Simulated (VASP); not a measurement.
# SiB5 (P-6m2) in VASP: notebook

The runs below take SiB5 through single point, with PBE.

Everything below comes from runs of VASP 6.6.1. Logs are shortened: lines on timing, memory, paths and dates and some standing lists are left out, and cuts for length are marked.

### 1 The cell of the first run

It takes space group P-6m2 (No. 187, hexagonal). Conventional cell: a = 3.248 Å, b = 3.248 Å, c = 5.650 Å, α = 90.00°, β = 90.00°, γ = 120.00°. Si (site symmetry -6m2) has 6 B at 2.07 Å within 2.7 Å. B (site symmetry -6m2) has 8 B at 1.87 to 1.94 Å within 2.5 Å. Within 2.5 Å of B (site symmetry -6m2) lie 6 B at 1.87 Å. B (site symmetry 3m) has 2 B at 1.77 to 1.94 Å and 3 Si at 2.07 Å within 2.4 Å. Within 2.5 Å of B (site symmetry -6m2) lie 6 B at 1.87 Å.

The cell was generated, and may not be a known phase.

### 2 Single point, PBE

Contents of INCAR:

```
SYSTEM = SiB5
PREC = Accurate ; ENCUT = 500
EDIFF = 1E-6 ; ISMEAR = 0
SIGMA = 0.2 ; LREAL = .False.
LASPH = .True. ; NELM = 120
ALGO = Normal ; ISIF = 2
LWAVE = .False. ; LCHARG = .False.
GGA = PE ; NBANDS = 18
GGA_COMPAT = .False.
```

Contents of KPOINTS:

```
Automatic mesh
0
Gamma
  5 5 3
  0 0 0
```

Contents of POSCAR:

```
SiB5
1.0
    3.2475296271     -0.0000000026      0.0000000000
   -1.6237648113      2.8124431579      0.0000000000
    0.0000000000      0.0000000000      5.6497702430
Si B
1 5
Direct
    0.3333333333      0.6666666667      0.0000000000
    0.6666666667      0.3333333333      0.5000000000
    0.3333333333      0.6666666667      0.5000000000
    0.6666666667      0.3333333333      0.8431514934
    0.6666666667      0.3333333333      0.1568485066
    0.0000000000      0.0000000000      0.5000000000
```

Potentials or basis: VASP PAW PBE potentials, release 64 (Si, B).

Started as:

```console
> cat potpaw_PBE.64/Si/POTCAR potpaw_PBE.64/B/POTCAR > POTCAR
> mpirun -np 1 vasp_std > vasp.out
```

OUTCAR:

```text
SYSTEM = SiB5
   PREC = Accurate
   ENCUT = 500
   EDIFF = 1E-6
   ISMEAR = 0
   LREAL = .False.
   LASPH = .True.
   NELM = 120
   ISIF = 2
   GGA = PE

 ion  position               nearest neighbor table
   1  0.333  0.667  0.000-   4 2.07   5 2.07   4 2.07   5 2.07   4 2.07   5 2.07
   2  0.667  0.333  0.500-   3 1.87   3 1.87   6 1.87   6 1.87   6 1.87   3 1.87   5 1.94   4 1.94

   3  0.333  0.667  0.500-   2 1.87   2 1.87   6 1.87   6 1.87   6 1.87   2 1.87
   4  0.667  0.333  0.843-   5 1.77   2 1.94   1 2.07   1 2.07   1 2.07
   5  0.667  0.333  0.157-   4 1.77   2 1.94   1 2.07   1 2.07   1 2.07
   6  0.000  0.000  0.500-   2 1.87   3 1.87   3 1.87   2 1.87   2 1.87   3 1.87

  LATTYP: Found a hexagonal cell.
 ALAT       =     3.2475296271
 C/A-ratio  =     1.7397132257

  Lattice vectors:

 A1 = (   3.2475296271,  -0.0000000026,   0.0000000000)
 A2 = (  -1.6237648113,   2.8124431579,   0.0000000000)
 A3 = (   0.0000000000,   0.0000000000,   5.6497702430)

Analysis of symmetry for initial positions (statically):
=====================================================================
 Subroutine PRICEL returns:
 Original cell was already a primitive cell.

 Routine SETGRP: Setting up the symmetry group for a
 hexagonal supercell.

 Subroutine GETGRP returns: Found 12 space group operations
 (whereof 12 operations were pure point group operations)
 out of a pool of 24 trial point group operations.

The static configuration has the point symmetry D_3h.

Analysis of symmetry for dynamics (positions and initial velocities):
=====================================================================
 Subroutine PRICEL returns:
 Original cell was already a primitive cell.

 Routine SETGRP: Setting up the symmetry group for a
 hexagonal supercell.

 Subroutine GETGRP returns: Found 12 space group operations
 (whereof 12 operations were pure point group operations)
 out of a pool of 24 trial point group operations.

The dynamic configuration has the point symmetry D_3h.

 Subroutine INISYM returns: Found 12 space group operations
 (whereof 12 operations are pure point group operations),
 and found     1 'primitive' translations

----------------------------------------------------------------------------------------

                                     Primitive cell

  volume of cell :      51.6021

  direct lattice vectors                    reciprocal lattice vectors
     3.247529627 -0.000000003  0.000000000     0.307926367  0.177781371  0.000000000
    -1.623764811  2.812443158  0.000000000     0.000000000  0.355562742  0.000000000
     0.000000000  0.000000000  5.649770243     0.000000000  0.000000000  0.176998348

  length of vectors
     3.247529627  3.247529627  5.649770243     0.355562742  0.355562742  0.176998348

  position of ions in fractional coordinates (direct lattice)
     0.333333333  0.666666667  0.000000000
     0.666666667  0.333333333  0.500000000
     0.333333333  0.666666667  0.500000000
     0.666666667  0.333333333  0.843151493
     0.666666667  0.333333333  0.156848507
     0.000000000  0.000000000  0.500000000

  ion indices of the primitive-cell ions
   primitive index   ion index
                 1           1
                 2           2
                 3           3
                 4           4
                 5           5
                 6           6

----------------------------------------------------------------------------------------

 KPOINTS: Automatic mesh

Automatic generation of k-mesh.
 Grid dimensions read from file:
 generate k-points for:    5    5    3

 Generating k-lattice:

  Cartesian coordinates                     Fractional coordinates (reciprocal lattice)
     0.061585273  0.035556274  0.000000000     0.200000000 -0.000000000  0.000000000
     0.000000000  0.071112548  0.000000000     0.000000000  0.200000000  0.000000000
     0.000000000  0.000000000  0.058999449     0.000000000  0.000000000  0.333333333

  Length of vectors
     0.071112548  0.071112548  0.058999449

  Shift w.r.t. Gamma in fractional coordinates (k-lattice)
     0.000000000  0.000000000  0.000000000

 Subroutine IBZKPT returns following result:
 ===========================================

 Found     10 irreducible k-points:

 Following reciprocal coordinates:
            Coordinates               Weight
  0.000000  0.000000  0.000000      1.000000
  0.200000  0.000000  0.000000      6.000000
  0.400000  0.000000  0.000000      6.000000
  0.200000  0.200000  0.000000      6.000000
  0.400000  0.200000  0.000000      6.000000
  0.000000  0.000000  0.333333      2.000000
  0.200000  0.000000  0.333333     12.000000
  0.400000  0.000000  0.333333     12.000000
  0.200000  0.200000  0.333333     12.000000
  0.400000  0.200000  0.333333     12.000000
   k-points           NKPTS =     10   k-points in BZ     NKDIM =     10   number of bands    NBANDS=     18
   number of dos      NEDOS =    301   number of ions     NIONS =      6
   total plane-waves  NPLWV =  24192
   dimension x,y,z NGX =    24 NGY =   24 NGZ =   42
   dimension x,y,z NGXF=    48 NGYF=   48 NGZF=   84
   ions per type =               1   5
   NGX,Y,Z   is equivalent  to a cutoff of  12.29, 12.29, 12.36 a.u.
   NGXF,Y,Z  is equivalent  to a cutoff of  24.57, 24.57, 24.72 a.u.
 SYSTEM =  SiB5
   PREC   = accura    normal or accurate (medium, high low for compatibility)
   ISTART =      0    job   : 0-new  1-cont  2-samecut
   ICHARG =      2    charge: 1-file 2-atom 10-const
   ISPIN  =      1    spin polarized calculation?
   LNONCOLLINEAR =      F non collinear calculations
   LSORBIT =      F    spin-orbit coupling
   LASPH  =      T    aspherical Exc in radial PAW
   ENCUT  =  500.0 eV  36.75 Ry    6.06 a.u.   5.92  5.92 10.30*2*pi/ulx,y,z
   NELM   =    120;   NELMIN=  2; NELMDL= -5     # of ELM steps
   EDIFF  = 0.1E-05   stopping-criterion for ELM
   LREAL  =      F    real-space projection
   EDIFFG = 0.1E-04   stopping-criterion for IOM
   NSW    =      0    number of steps for IOM
   IBRION =     -1    ionic relax: 0-MD 1-quasi-New 2-CG
   NFREE  =      0    steps in history (QN), initial steepest desc. (CG)
   ISIF   =      2    stress and relaxation
   ISYM   =      2    0-nonsym 1-usesym 2-fastsym
   POTIM  = 0.5000    time-step for ionic-motion
   TEBEG  =    0.0;   TEEND  =   0.0 temperature during run
   PSTRESS=    0.0 pullay stress
   NELECT =      19.0000    total number of electrons
   NUPDOWN=      -1.0000    fix difference up-down
   EMIN   =  10.00;   EMAX   =-10.00  energy-range for DOS
   EFERMI =   0.00;   METHOD = LEGACY
   ISMEAR =     0;   SIGMA  =   0.20  broadening in eV -4-tet -1-fermi 0-gaus
   EFERMI_NEDOS =   21; number of points for ismear=-14 and -15
   IALGO  =     38    algorithm
   IMIX   =      4    mixing-type and parameters
     AMIX     =   0.40;   BMIX     =  1.00
     AMIX_MAG =   1.60;   BMIX_MAG =  1.00
  volume/ion in A,a.u.               =       8.60        58.04
  Fermi-wavevector in a.u.,A,eV,Ry     =   1.173375  2.217357 18.732620  1.376809
  Thomas-Fermi vector in A             =   2.309789
   LORBIT       =      0    0 simple, 1 ext, 2 COOP (PROOUT), +10 PAW based schemes
   GGA     = PE    functional components
   LHFCALC =     F    Hartree Fock is set to
   AEXX    =    0.0000 exact exchange contribution
   IVDW    =     0    specifies the selected vdW correction
   LEPSILON=     F    determine dielectric tensor
   LRPA    =     F    only Hartree local field effects (RPA)
 non-spin polarized calculation
 Gauss-broadening in eV      SIGMA  =   0.20
  energy-cutoff  :      500.00
  volume of cell :       51.60
 maximum number of plane-waves:      1322
 NGX is ok and might be reduce to    24
   NGX = 11   NGY = 11   NGZ = 21

 number of electron      19.0000000 magnetization

 Free energy of the ion-electron system (eV)
  ---------------------------------------------------
  ext. energy  EPLUGINS =         0.00000000
  ---------------------------------------------------
  free energy    TOTEN  =       -33.03309223 eV

  energy without entropy =      -33.01326292  energy(sigma->0) =      -33.02317757

 E-fermi :   8.1733     XC(G=0): -11.5318

 val. band max:        7.9806700057   @ k =   0.2000   0.2000   0.0000
 cond. band min:       8.1984896703   @ k =   0.4000   0.2000   0.0000
 fundamental gap:      0.2178196645
 Fermi energy:         8.1732917910

 k-point     1 :       0.0000    0.0000    0.0000
  band No.  band energies     occupation
      1      -8.2112      2.00000
      2      -5.5214      2.00000
      3      -2.2744      2.00000
      4       4.5342      2.00000
      5       4.5342      2.00000
      6       5.2578      2.00000
[... 10 lines left out ...]
     17      12.6983      0.00000
     18      12.8705      0.00000

 k-point     2 :       0.2000    0.0000    0.0000
  band No.  band energies     occupation
      1      -7.6156      2.00000
      2      -4.9476      2.00000
      3      -1.6238      2.00000
      4       0.8708      2.00000
      5       2.1441      2.00000
      6       3.6562      2.00000
[... 10 lines left out ...]
     17      13.4394      0.00000
     18      14.9260      0.00000

 k-point     3 :       0.4000    0.0000    0.0000
  band No.  band energies     occupation
      1      -5.8747      2.00000
      2      -3.4558      2.00000
      3      -2.7912      2.00000
      4       0.2278      2.00000
      5       0.2439      2.00000
      6       0.7317      2.00000
[... 118 lines left out ...]
 k-point     9 :       0.2000    0.2000    0.3333
  band No.  band energies     occupation
      1      -6.1619      2.00000
      2      -4.6449      2.00000
      3      -0.8578      2.00000
      4      -0.4974      2.00000
      5       0.7331      2.00000
      6       1.4951      2.00000
[... 10 lines left out ...]
     17      15.3358      0.00000
     18      17.1512      0.00000

 k-point    10 :       0.4000    0.2000    0.3333
  band No.  band energies     occupation
      1      -4.2083      2.00000
      2      -3.6081      2.00000
      3      -3.0422      2.00000
      4      -1.3363      2.00000
      5      -1.0174      2.00000
      6       1.9632      2.00000
[... 10 lines left out ...]
     17      16.7204      0.00000
     18      17.6574      0.00000

------------------------ aborting loop because EDIFF is reached ----------------------------------------

  FORCE on cell =-STRESS in cart. coord.  units (eV):
  Direction    XX          YY          ZZ          XY          YZ          ZX
  --------------------------------------------------------------------------------------
  -------------------------------------------------------------------------------------
  Total       -0.1015442     -0.1015442      0.2534284      0.0000000      0.0000000      0.0000000
  in kB       -3.1528109     -3.1528109      7.8686119      0.0000000      0.0000000      0.0000000
  external PRESSURE =       0.5209967 kB  Pullay stress =       0.0000000 kB

 VOLUME and BASIS-vectors are now :
 -----------------------------------------------------------------------------
  energy-cutoff  :      500.00
  volume of cell :       51.60
      direct lattice vectors                 reciprocal lattice vectors
     3.247529627 -0.000000003  0.000000000     0.307926367  0.177781371  0.000000000
    -1.623764811  2.812443158  0.000000000     0.000000000  0.355562742  0.000000000
     0.000000000  0.000000000  5.649770243     0.000000000  0.000000000  0.176998348

 POSITION                                       TOTAL-FORCE (eV/Angst)
 -----------------------------------------------------------------------------------
      0.00000      1.87496      0.00000        -0.000000     -0.000000      0.000000
      1.62376      0.93748      2.82489         0.000000     -0.000000      0.000000
      0.00000      1.87496      2.82489        -0.000000     -0.000000      0.000000
      1.62376      0.93748      4.76361         0.000000      0.000000      0.008755
      1.62376      0.93748      0.88616        -0.000000      0.000000     -0.008755
      0.00000      0.00000      2.82489        -0.000000     -0.000000      0.000000
 -----------------------------------------------------------------------------------
    total drift:                               -0.000000      0.000000     -0.000000

  FREE ENERGIE OF THE ION-ELECTRON SYSTEM (eV)
  ---------------------------------------------------
  free  energy   TOTEN  =       -33.0330922266 eV

  energy  without entropy=      -33.0132629227  energy(sigma->0) =      -33.02317757
```

It took 6.6 s on 1 thread of Intel Xeon Platinum 8375C at 2.90GHz (Ice Lake), shared host; peak memory 0.15 GiB.

What came out:

```yaml
Free_energy: -33.0331 eV
Pressure: 0.1 GPa
Largest_force: 0.009 eV/Å
Band_gap_on_the_k_mesh: zero (an odd number of electrons rules out a gap without spin polarisation)
```

Forces on the atoms (eV/Å):
```
Si   0.000  0.000  0.000
B    0.000  0.000  0.000
B    0.000  0.000  0.000
B    0.000  0.000  0.009
B    0.000  0.000 -0.009
B    0.000  0.000  0.000
```

Stress tensor (GPa, compression positive):
```
-0.32  0.00  0.00
 0.00 -0.32  0.00
 0.00  0.00  0.79
```

Caveat: the k points lie up to 0.45 Å⁻¹ apart, too coarse for converged energies and pressures of a metal.

### 3 Single point, PBE

This run uses another cell than the first one, of 8.55 Å³/atom.

Contents of INCAR:

```
SYSTEM = SiB5
PREC = Accurate
ENCUT = 500
EDIFF = 1E-6
ISMEAR = 0
SIGMA = 0.2
LREAL = .FALSE.
LASPH = .TRUE.
NELM = 120
ALGO = Normal
ISIF = 2
LWAVE = .FALSE.
LCHARG = .FALSE.
GGA = PE
NBANDS = 18
GGA_COMPAT = .FALSE.
```

Contents of KPOINTS:

```
regular mesh
0
G
  5 5 3
  0 0 0
```

Contents of POSCAR:

```
SiB5
1.0
    2.8434464859      0.0000000000      0.0000000000
   -1.4217232430      2.4624968911      0.0000000000
    0.0000000000      0.0000000000      7.3292014450
Si B
1 5
Direct
    0.6666666667      0.3333333333      0.5000000000
    0.3333333333      0.6666666667      0.1247973127
    0.3333333333      0.6666666667      0.8752026873
    0.6666666667      0.3333333333      0.7764287891
    0.6666666667      0.3333333333      0.2235712109
    0.6666666667      0.3333333333      0.0000000000
```

Potentials or basis: VASP PAW PBE potentials, release 64 (Si, B).

Started as:

```console
> cat potpaw_PBE.64/Si/POTCAR potpaw_PBE.64/B/POTCAR > POTCAR
> mpirun -np 1 vasp_std > vasp.out
```

Wall time 8 s (1 thread of Intel Xeon Platinum 8375C at 2.90GHz (Ice Lake), shared host); peak memory 0.16 GiB.

The run converged. Its results:

```yaml
Free_energy: -37.2841 eV
Pressure: 0.0 GPa
Largest_force: 0.015 eV/Å
Band_gap_on_the_k_mesh: zero (an odd number of electrons rules out a gap without spin polarisation)
```

Forces in eV/Å, atoms in the order of the input:
```
Si   0.000  0.000  0.000
B    0.000  0.000  0.011
B    0.000  0.000 -0.011
B    0.000  0.000 -0.015
B    0.000  0.000  0.015
B    0.000  0.000  0.000
```

Levels at points of the mesh, in eV from the Fermi level:
```
           k point  band 6  band 7  band 8  band 9  band 10  band 11  band 12  band 13  band 14  band 15
(0.00, 0.00, 0.00)   -1.78   -1.78    1.87    1.87     2.46     4.08     5.49     5.49     6.57     6.57
```

Caveat: the k points lie up to 0.51 Å⁻¹ apart, too coarse for converged energies and pressures of a metal.

### 4 Single point, PBE

This run uses another cell than the first one, of 7.80 Å³/atom.

Contents of INCAR:

```
SYSTEM = SiB5
PREC = Accurate
ENCUT = 500
EDIFF = 1E-6
ISMEAR = 0
SIGMA = 0.2
LREAL = .False.
LASPH = .True.
NELM = 120
ALGO = Normal
ISIF = 2
LWAVE = .False.
LCHARG = .False.
GGA = PE
NBANDS = 18
GGA_COMPAT = .False.
```

Contents of KPOINTS:

```
regular mesh
0
Gamma
  7 7 2
  0 0 0
```

Contents of POSCAR:

```
SiB5
1.0
    2.8935808293      0.0000000000      0.0000000000
   -1.4467904147      2.5059145061      0.0000000000
    0.0000000000      0.0000000000      6.4537138844
Si B
1 5
Direct
    0.6666666667      0.3333333333      0.5000000000
    0.6666666667      0.3333333333      0.8430782665
    0.0000000000      0.0000000000      0.0000000000
    0.6666666667      0.3333333333      0.1569217335
    0.0000000000      0.0000000000      0.2524312974
    0.0000000000      0.0000000000      0.7475687026
```

Started as:

```console
> cat potpaw_PBE.64/Si/POTCAR potpaw_PBE.64/B/POTCAR > POTCAR
> mpirun -np 1 vasp_std > vasp.out
```

Wall time 9.8 s (1 thread of Intel Xeon Platinum 8375C at 2.90GHz (Ice Lake), shared host); peak memory 0.16 GiB.

Results (log left out):

* Free energy: -36.3554 eV
* Pressure: 0.1 GPa
* Largest force: 0.015 eV/Å
* Band gap on the k mesh: zero (an odd number of electrons rules out a gap without spin polarisation)

Forces on the atoms (eV/Å):
```
Si   0.000  0.000  0.000
B    0.000  0.000 -0.003
B    0.000  0.000  0.000
B    0.000  0.000  0.003
B    0.000  0.000  0.015
B    0.000  0.000 -0.015
```

Levels at points of the mesh, in eV from the Fermi level:
```
           k point  band 8  band 9  band 10  band 11  band 12  band 13
(0.00, 0.00, 0.00)    0.70    0.70     4.70     4.90     4.90     5.36
(0.00, 0.00, 0.50)    0.40    0.66     1.36     5.16     5.16     6.66
```

Caveat: the k points lie up to 0.49 Å⁻¹ apart, too coarse for converged energies and pressures of a metal.

### 5 Overview

```tsv
cell	k mesh	gap on the mesh (eV)	pressure (GPa)	largest force (eV/Å)
a = 3.248, b = 3.248, c = 5.650 Å, angles 90.0, 90.0, 120.0°, 6 atoms, atomic positions A	5 × 5 × 3	none	0.1	0.01
a = 2.843, b = 2.843, c = 7.329 Å, angles 90.0, 90.0, 120.0°, 6 atoms, atomic positions B	5 × 5 × 3	none	0.0	0.02
a = 2.894, b = 2.894, c = 6.454 Å, angles 90.0, 90.0, 120.0°, 6 atoms, atomic positions C	7 × 7 × 2	none	0.1	0.01
```

Alike in all rows: task single point; level PBE; potentials or basis VASP PAW PBE potentials, release 64 (Si, B); no spin polarisation; cutoff (eV) 500; smearing gaussian 0.2 eV.

Caveats: all runs use coarse meshes.

Total energies depend on the potentials used, so only differences within one code and one set of settings carry meaning.

The gap in the log of VASP goes by the Fermi energy; the results here count the filled bands.